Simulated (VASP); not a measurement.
A run of VASP 6.6.1:

The input POSCAR:

```
Os
1.0
   -1.4935975111      1.4935975111      1.4935975111
    1.4935975111     -1.4935975111      1.4935975111
    1.4935975111      1.4935975111     -1.4935975111
Os
1
Direct
    0.0000000000      0.0000000000      0.0000000000
```

Contents of INCAR.step1:

```
PREC = Accurate
ENCUT = 520
ISMEAR = -1
SIGMA = 0.1
LREAL = F
LASPH = T
NELM = 100
NBANDS = 10
GGA = PE
ALGO = Normal
EDIFF = 1E-4
LWAVE = T
LCHARG = F
```

Contents of INCAR.step2:

```
PREC = Accurate
ENCUT = 520
EDIFF = 1E-6
ISMEAR = -1
SIGMA = 0.1
LREAL = F
LASPH = T
NELM = 100
ALGO = Normal
ISIF = 2
LWAVE = F
LCHARG = F
METAGGA = R2SCAN
LMIXTAU = T
NBANDS = 10
ISTART = 1
```

File KPOINTS:

```
Automatic mesh
0
Gamma
  16 16 16
```

Potentials or basis: VASP PAW PBE potentials, release 64 (Os).

Launch:

```bash
$ cat potpaw_PBE.64/Os/POTCAR > POTCAR
$ cp INCAR.step1 INCAR
$ mpirun -np 1 vasp_std > vasp.out
$ cp INCAR.step2 INCAR
$ mpirun -np 1 vasp_std > vasp.out
```

Hardware: 1 thread of Oxide Virtual Turin-like Processor, with other jobs on the host.

Q: How long does it take, and how much memory?

A: It took 50 s on 1 thread of Oxide Virtual Turin-like Processor, on a shared host, peak memory 0.11 GiB. Counts: k points 145.
